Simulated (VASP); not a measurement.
# LuAs2ClO4 (P1) in VASP: single point with r2SCAN

Aim: the single point of LuAs2ClO4 with r2SCAN.

Program: VASP 6.6.1. These are calculated values, not measurements. Logs are shortened: lines on timing, memory, paths and dates and some standing lists are left out, and cuts for length are marked.

## (1) The cell of the first run

The typed cell holds 8 atoms: a = 3.770 Å, b = 3.715 Å, c = 8.524 Å, α = 91.34°, β = 91.70°, γ = 90.79°.

## (2) Single point, r2SCAN

POSCAR

```
LuAs2ClO4
1.0
    3.7699352300     -0.0260212500     -0.0553364000
   -0.0260212500      3.7147283600     -0.0432851000
   -0.1281795000     -0.1002649000      8.5227894600
Cl Lu O As
1 1 4 2
Direct
    0.9817540000      0.9855020000      0.4948270000
    0.9939890000      0.0026810000      0.9929600000
    0.4972000000      0.9966910000      0.8496480000
    0.0053750000      0.5209780000      0.8498310000
    0.5013030000      0.0126810000      0.1526740000
    0.9948360000      0.5004480000      0.1490290000
    0.4944310000      0.4963360000      0.7164740000
    0.5073490000      0.4909740000      0.2799620000
```

INCAR.step1

```
SYSTEM = LuAs2ClO4
  PREC = Accurate
  ENCUT = 520
  ISMEAR = 1
  SIGMA = 0.0973
  LREAL = .False.
  LASPH = .True.
  NELM = 100
  NBANDS = 43
  GGA = PE
  ALGO = Normal
  EDIFF = 1E-4
  LWAVE = .True.
  LCHARG = .False.
```

INCAR.step2

```
SYSTEM = LuAs2ClO4
  PREC = Accurate
  ENCUT = 520
  EDIFF = 1E-6
  ISMEAR = 1
  SIGMA = 0.0973
  LREAL = .False.
  LASPH = .True.
  NELM = 100
  ALGO = Normal
  ISIF = 2
  LWAVE = .False.
  LCHARG = .True.
  METAGGA = R2SCAN
  LMIXTAU = .True.
  LELF = .True.
  LVHAR = .True.
  NBANDS = 43
  ISTART = 1
```

KPOINTS

```
Automatic mesh
0
Gamma
  5 5 2
  0.5 0.5 0
```

Potentials or basis: VASP PAW PBE potentials, release 64 (Cl, Lu, O, As).

Run with:

```bash
$ cat potpaw_PBE.64/Cl/POTCAR potpaw_PBE.64/Lu/POTCAR potpaw_PBE.64/O/POTCAR potpaw_PBE.64/As/POTCAR > POTCAR
$ cp INCAR.step1 INCAR
$ mpirun -np 1 vasp_std > vasp.out
$ cp INCAR.step2 INCAR
$ mpirun -np 1 vasp_std > vasp.out
```

OUTCAR:

```text
SYSTEM = LuAs2ClO4
   PREC = Accurate
   ENCUT = 520
   EDIFF = 1E-6
   ISMEAR = 1
   LREAL = .False.
   LASPH = .True.
   NELM = 100
   ISIF = 2
   METAGGA = R2SCAN
   ISTART = 1

 ion  position               nearest neighbor table
   1  0.982  0.986  0.495-
   2  0.994  0.003  0.993-   4 2.14   3 2.21   6 2.25   3 2.29   4 2.30   5 2.31   6 2.32   5 2.34

   3  0.497  0.997  0.850-   7 2.16   7 2.20   2 2.21   2 2.29
   4  0.005  0.521  0.850-   2 2.14   7 2.20   7 2.21   2 2.30
   5  0.501  0.013  0.153-   8 2.06   8 2.24   2 2.31   2 2.34
   6  0.995  0.500  0.149-   8 2.18   8 2.20   2 2.25   2 2.32
   7  0.494  0.496  0.716-   3 2.16   4 2.20   3 2.20   4 2.21
   8  0.507  0.491  0.280-   5 2.06   6 2.18   6 2.20   5 2.24

  LATTYP: Found a triclinic cell.
 ALAT       =     3.7704311240
 B/A-ratio  =     1.4134756497
 C/A-ratio  =     2.6110134076
 COS(alpha) =     0.0038155008
 COS(beta)  =     0.3521565961
 COS(gamma) =     0.7170491016

  Lattice vectors:

 A1 = (  -3.7699352300,   0.0260212500,   0.0553364000)
 A2 = (  -3.7959564800,   3.7407496100,   0.0120513000)
 A3 = (  -3.6157344800,  -3.5884422100,  -8.4241679600)

Analysis of symmetry for initial positions (statically):
=====================================================================
 Subroutine PRICEL returns:
 Original cell was already a primitive cell.

 Routine SETGRP: Setting up the symmetry group for a
 triclinic supercell.

 Subroutine GETGRP returns: Found  1 space group operations
 (whereof  1 operations were pure point group operations)
 out of a pool of  2 trial point group operations.

The static configuration has the point symmetry C_1 .

Analysis of symmetry for dynamics (positions and initial velocities):
=====================================================================
 Subroutine PRICEL returns:
 Original cell was already a primitive cell.

 Routine SETGRP: Setting up the symmetry group for a
 triclinic supercell.

 Subroutine GETGRP returns: Found  1 space group operations
 (whereof  1 operations were pure point group operations)
 out of a pool of  2 trial point group operations.

The dynamic configuration has the point symmetry C_1 .

 Subroutine INISYM returns: Found  1 space group operations
 (whereof  1 operations are pure point group operations),
 and found     1 'primitive' translations
[... 108 lines left out ...]
   LREAL  =      F    real-space projection
   EDIFFG = 0.1E-04   stopping-criterion for IOM
   NSW    =      0    number of steps for IOM
   IBRION =     -1    ionic relax: 0-MD 1-quasi-New 2-CG
   NFREE  =      0    steps in history (QN), initial steepest desc. (CG)
   ISIF   =      2    stress and relaxation
   ISYM   =      2    0-nonsym 1-usesym 2-fastsym
   POTIM  = 0.5000    time-step for ionic-motion
   TEBEG  =    0.0;   TEEND  =   0.0 temperature during run
   PSTRESS=    0.0 pullay stress
   NELECT =      66.0000    total number of electrons
   NUPDOWN=      -1.0000    fix difference up-down
   EMIN   =  10.00;   EMAX   =-10.00  energy-range for DOS
   EFERMI =   0.00;   METHOD = LEGACY
   ISMEAR =     1;   SIGMA  =   0.10  broadening in eV -4-tet -1-fermi 0-gaus
   EFERMI_NEDOS =   21; number of points for ismear=-14 and -15
   IALGO  =     38    algorithm
   IMIX   =      4    mixing-type and parameters
     AMIX     =   0.40;   BMIX     =  1.00
     AMIX_MAG =   1.60;   BMIX_MAG =  1.00
  volume/ion in A,a.u.               =      14.91       100.64
  Fermi-wavevector in a.u.,A,eV,Ry     =   1.343902  2.539607 24.573125  1.806074
  Thomas-Fermi vector in A             =   2.471939
   LORBIT       =      0    0 simple, 1 ext, 2 COOP (PROOUT), +10 PAW based schemes
   METAGGA = R2SCAN    functional components
   LHFCALC =     F    Hartree Fock is set to
   AEXX    =    0.0000 exact exchange contribution
   IVDW    =     0    specifies the selected vdW correction
   LEPSILON=     F    determine dielectric tensor
   LRPA    =     F    only Hartree local field effects (RPA)
 non-spin polarized calculation
 Methfessel and Paxton  Order N= 1 SIGMA  =   0.10
  energy-cutoff  :      520.00
  volume of cell :      119.31
 maximum number of plane-waves:      3233
   NGX = 15   NGY = 13   NGZ = 31

 number of electron      65.9999984 magnetization

 Free energy of the ion-electron system (eV)
  ---------------------------------------------------
  ext. energy  EPLUGINS =         0.00000000
  ---------------------------------------------------
  free energy    TOTEN  =      -111.19753140 eV

  energy without entropy =     -111.19775714  energy(sigma->0) =     -111.19760664

 E-fermi :   2.7306     XC(G=0): -11.0246

 val. band max:        2.6496280758   @ k =   0.5000   0.5000   0.0000
 cond. band min:       3.6510734752   @ k =  -0.1000   0.1000   0.0000
 fundamental gap:      1.0014453994
 Fermi energy:         2.7305970763

 k-point     1 :       0.1000    0.1000    0.0000
  band No.  band energies     occupation
      1     -52.3399      2.00000
      2     -22.7312      2.00000
      3     -22.5203      2.00000
      4     -22.5069      2.00000
      5     -17.0983      2.00000
      6     -16.1964      2.00000
[... 1093 lines left out ...]
     42      12.0853      0.00000
     43      12.3703      0.00000

 [... further k-points ...]

------------------------ aborting loop because EDIFF is reached ----------------------------------------

  FORCE on cell =-STRESS in cart. coord.  units (eV):
  Direction    XX          YY          ZZ          XY          YZ          ZX
  --------------------------------------------------------------------------------------
  -------------------------------------------------------------------------------------
  Total       -8.4819586     -6.9712911     -4.5792661      1.1908532      1.2159135      1.1667557
  in kB     -113.9046659    -93.6178328    -61.4952037     15.9920299     16.3285661     15.6684231
  external PRESSURE =     -89.6725674 kB  Pullay stress =       0.0000000 kB

 VOLUME and BASIS-vectors are now :
 -----------------------------------------------------------------------------
  energy-cutoff  :      520.00
  volume of cell :      119.31
      direct lattice vectors                 reciprocal lattice vectors
     3.769935230 -0.026021250 -0.055336400     0.265328600  0.001905356  0.004012856
    -0.026021250  3.714728360 -0.043285100     0.001905356  0.269249278  0.003196193
    -0.128179500 -0.100264900  8.522789460     0.001732391  0.001379820  0.117374764

 POSITION                                       TOTAL-FORCE (eV/Angst)
 -----------------------------------------------------------------------------------
      3.61208      3.58571      4.12032         0.059835      0.122222      0.310773
      3.61993     -0.11546      8.40767         0.288699      0.557169      1.372278
      1.73957      3.60431      7.17072        -0.207479      0.232199     -2.594432
     -0.10222      1.84994      7.22008        -0.088739     -1.452359     -2.958700
      1.86998      0.01875      1.27292        -0.052313      0.361767      1.862604
      3.71834      1.81820      1.19343        -0.107603      0.437422      2.225250
      1.75922      1.75905      6.05751        -0.090230      0.279281      3.176056
      1.86401      1.78256      2.33673         0.197828     -0.537702     -3.393829
 -----------------------------------------------------------------------------------
    total drift:                               -0.023165      0.017421     -0.014886

  FREE ENERGIE OF THE ION-ELECTRON SYSTEM (eV)
  ---------------------------------------------------
  free  energy   TOTEN  =      -111.1975313986 eV

  energy  without entropy=     -111.1977571370  energy(sigma->0) =     -111.19760664
```

OUTCAR.step1:

```text
SYSTEM = LuAs2ClO4
   PREC = Accurate
   ENCUT = 520
   ISMEAR = 1
   LREAL = .False.
   LASPH = .True.
[... 1354 lines left out ...]
      3.71834      1.81820      1.19343        -0.089521      0.432886      2.104977
      1.75922      1.75905      6.05751        -0.085586      0.235980      2.679604
      1.86401      1.78256      2.33673         0.184882     -0.411810     -2.881808
 -----------------------------------------------------------------------------------
    total drift:                                0.000587     -0.000389      0.003444

  FREE ENERGIE OF THE ION-ELECTRON SYSTEM (eV)
  ---------------------------------------------------
  free  energy   TOTEN  =       -48.3687538427 eV

  energy  without entropy=      -48.3689795979  energy(sigma->0) =      -48.36882909
```

Run time: 6.5 min. Hardware: 1 thread of Intel Xeon Platinum 8488C (Sapphire Rapids), shared host; peak memory 0.31 GiB.

What came out:

```yaml
Free_energy: -111.1975 eV
Pressure: -9.0 GPa
Largest_force: 3.442 eV/Å
Band_gap_on_the_k_mesh: 1.00 eV (least direct gap 1.68 eV)
```

Forces in eV/Å, atoms in the order of the input:
```
Cl   0.060  0.122  0.311
Lu   0.289  0.557  1.372
O   -0.207  0.232 -2.594
O   -0.089 -1.452 -2.959
O   -0.052  0.362  1.863
O   -0.108  0.437  2.225
As  -0.090  0.279  3.176
As   0.198 -0.538 -3.394
```

Levels at points of the mesh, in eV from the valence-band top:
| k point | band 29 | band 30 | band 31 | band 32 | band 33 | band 34 | band 35 | band 36 | band 37 | band 38 |
| --- | --- | --- | --- | --- | --- | --- | --- | --- | --- | --- |
| (0.50, 0.50, 0.00) | -1.67 | -1.47 | -1.28 | -0.86 | 0.00 | 2.93 | 3.10 | 3.31 | 3.91 | 4.09 |
| (0.50, 0.50, 0.50) | -1.86 | -1.46 | -1.28 | -0.86 | 0.00 | 2.76 | 2.85 | 4.06 | 4.18 | 4.22 |

Caveat: the cell stands under tension; the PAW data sets were made with another functional, which shifts forces and pressure a little; spin-orbit coupling is left out, which moves the levels of the heavy elements; a shifted mesh leaves out Γ, where band edges can lie. A k mesh can miss the band edges.
